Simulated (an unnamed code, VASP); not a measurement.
## LuB2Os3 in VASP and in the unnamed code

```
B Os Lu
1.0
     5.52544    0.00000    0.00000
    -2.76272    4.78517    0.00000
     0.00000    0.00000    3.10357
B Os Lu
2 3 1
Direct
  0.33330 0.66670 0.00000
  0.66660 0.33330 0.00000
  0.50000 0.00000 0.50000
  0.50000 0.50000 0.50000
  0.00000 0.50000 0.50000
  0.00000 0.00000 0.00000
```

Alike in both runs: task single point; functional r2SCAN; k mesh 7 × 7 × 11; no spin polarisation.

|  | VASP | unnamed code |
| --- | --- | --- |
| version | VASP 6.6.1 | unnamed code |
| potentials or method | VASP PAW PBE potentials, release 64 (B, Os, Lu) | PAW plane waves |
| plane-wave cutoff (eV) | 520 | 500 |
| occupations | fermi-dirac, width 0.1 eV | fermi-dirac |
| valence electrons in the cell | 55 | 79 |

```tsv
	VASP	unnamed code	unnamed code less VASP
pressure (GPa)	-9.6	-10.6	-1.00
traceless stress, the component that is largest in VASP (GPa)	-4.34	-4.42	-0.083
```

VASP's potentials were made for PBE, not for r2SCAN. VASP's potentials hold 55 valence electrons a cell and the unnamed code's 79, so a difference there can come from the potentials and not from the codes. The unnamed code's warnings: structure snapped to symmetry.

Spin-orbit coupling is off throughout.
